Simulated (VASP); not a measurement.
Here is a VASP 6.6.1 calculation.

File INCAR:

```
SYSTEM = InGaAs2
  ALGO = Normal
  EDIFF = 1E-6
  ENCUT = 520
  GGA = PE
  ISIF = 2
  ISMEAR = 0
  LASPH = .TRUE.
  LCHARG = .FALSE.
  LREAL = .FALSE.
  LWAVE = .FALSE.
  NBANDS = 26
  NELM = 80
  PREC = Accurate
  SIGMA = 0.1
```

The input KPOINTS:

```
k-points
0
G
  4 4 6
  0 0 0
```

POSCAR

```
InGaAs2
1.0
    5.6230595100      0.0000000000      0.0000000000
    0.0000000000      5.6230595100      0.0000000000
    0.0000000000      0.0000000000      3.3955545700
In Ga As
1 1 2
Direct
    0.5000000000      0.5000000000      0.9594149900
    0.0000000000      0.0000000000      0.3837704900
    0.5000000000      0.0000000000      0.6174451700
    0.0000000000      0.5000000000      0.6174451700
```

Potentials or basis: VASP PAW PBE potentials, release 64 (In_d, Ga_d, As).

Command:

```console
$ cat potpaw_PBE.64/In_d/POTCAR potpaw_PBE.64/Ga_d/POTCAR potpaw_PBE.64/As/POTCAR > POTCAR
$ mpirun -np 1 vasp_std > vasp.out
```

**Question.** What does it give for the band gap on the k mesh?

**Answer.** Zero (band 18 reaches 5.49 eV, above the bottom of band 19 at 3.02 eV).

**Question.** Estimate the pressure.

**Answer.** -7.3 GPa.

Stress tensor (GPa, compression positive):
```
-7.99  0.00  0.00
 0.00 -7.99  0.00
 0.00  0.00 -5.87
```

Caveat: spin-orbit coupling is left out, which moves the levels of the heavy elements.

The PBE single point behind this (4 atoms in its input) took 58 s on one MPI rank of AMD EPYC 7R43 (Zen 3). The host was shared with other jobs.
